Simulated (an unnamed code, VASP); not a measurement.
# Sn2Te3O in VASP and in the unnamed code

The input INCAR:

```
PREC     = Accurate       # precision mode
ENCUT    = 600            # plane-wave cutoff, eV
EDIFF    = 1E-6           # SCF threshold, eV
ISMEAR   = 0              # smearing method
SIGMA    = 0.1            # smearing width, eV
LREAL    = False          # projectors in reciprocal space
LASPH    = True           # aspherical terms in the spheres
NELM     = 120            # most SCF steps
ALGO     = Normal         # electronic algorithm
ISIF     = 2              # what is computed and relaxed
LWAVE    = False          # write WAVECAR
LCHARG   = True           # write CHGCAR
GGA      = PE             # functional
LELF     = True           # ELF
LVHAR    = True         
NBANDS   = 35             # bands
GGA_COMPAT= False
```

KPOINTS

```
regular mesh
0
Gamma
  4 4 4
```

File POSCAR:

```
Sn2Te3O
1.0
   -2.9665384700      2.9665384700      5.7719109000
    2.9665384700     -2.9665384700      5.7719109000
    2.9665384700      2.9665384700     -5.7719109000
Sn Te O
2 3 1
Direct
    0.7500000000      0.2500000000      0.5000000000
    0.2500000000      0.7500000000      0.5000000000
    0.6657489800      0.6657489800      0.0000000000
    0.3342510200      0.3342510200      0.0000000000
    0.0000000000      0.0000000000      0.0000000000
    0.5000000000      0.5000000000      0.0000000000
```

Input for the unnamed code:

```yaml
crystal:
  lattice:
    - [-2.96653847, 2.96653847, 5.7719109]
    - [2.96653847, -2.96653847, 5.7719109]
    - [2.96653847, 2.96653847, -5.7719109]
  atoms:
    - { symbol: Sn, position: [0.75, 0.25, 0.5] }
    - { symbol: Sn, position: [0.25, 0.75, 0.5] }
    - { symbol: Te, position: [0.66574898, 0.66574898, 0.0] }
    - { symbol: Te, position: [0.33425102, 0.33425102, 0.0] }
    - { symbol: Te, position: [0.0, 0.0, 0.0] }
    - { symbol: O, position: [0.5, 0.5, 0.0] }
basis:
  ecutwfc: 420
kpoints:
  mp_grid: { grid: [4, 4, 4] }
hamiltonian:
  xc: pbe
scf:
  occupations: { method: gaussian, width: 0.1 }
  lower_state_search: "off"
output:
  forces: true
  stress: true
  eigenvalues: true
```

Alike in both runs: task single point; functional PBE; k mesh 4 × 4 × 4; occupations gaussian, width 0.1 eV; no spin polarisation.

|  | VASP | unnamed code |
| --- | --- | --- |
| version | VASP 6.6.1 | unnamed code |
| potentials or method | VASP PAW PBE potentials, release 64 (Sn_d, Te, O) | scalar-relativistic, plane waves, PAW |
| plane-wave cutoff (eV) | 600 | 420 |
| valence electrons in the cell | 52 | 82 |

The unnamed code gave:

* gap on the k mesh at the Fermi level (eV): none
* pressure (GPa): -0.1
* traceless stress, the component that is largest in VASP (GPa): -0.36
* rms of the force components (eV/Å): 0.524

What did VASP give for the same quantities?

gap on the k mesh at the Fermi level (eV): none; pressure (GPa): -0.2; traceless stress, the component that is largest in VASP (GPa): -0.37; rms of the force components (eV/Å): 0.523.

Atom by atom the forces differ by 0.002 eV/Å (rms over components). A gap of «none» marks a metal or a gap that the smearing closes. The functional is the same, so the differences come from potentials, cutoffs and numerics. VASP's potentials hold 52 valence electrons a cell and the unnamed code's 82, so a difference there can come from the potentials and not from the codes.

The k mesh is coarse, so the values compare programs but aren't converged. Neither program's run includes spin-orbit coupling.

Time and hardware:

- unnamed code: 3.2 s of wall time on 1 thread of an AMD EPYC 9R45 (Zen 5), started by `dft run input.yaml --threads 1 --pin off --max-ram 2560MiB --backend cpu --events-out ev --progress --plain --runs-dir out`.

Each time is that of a single run on a shared host, so it is rough. A time includes anything else that the run computed. The unnamed code was a development build.
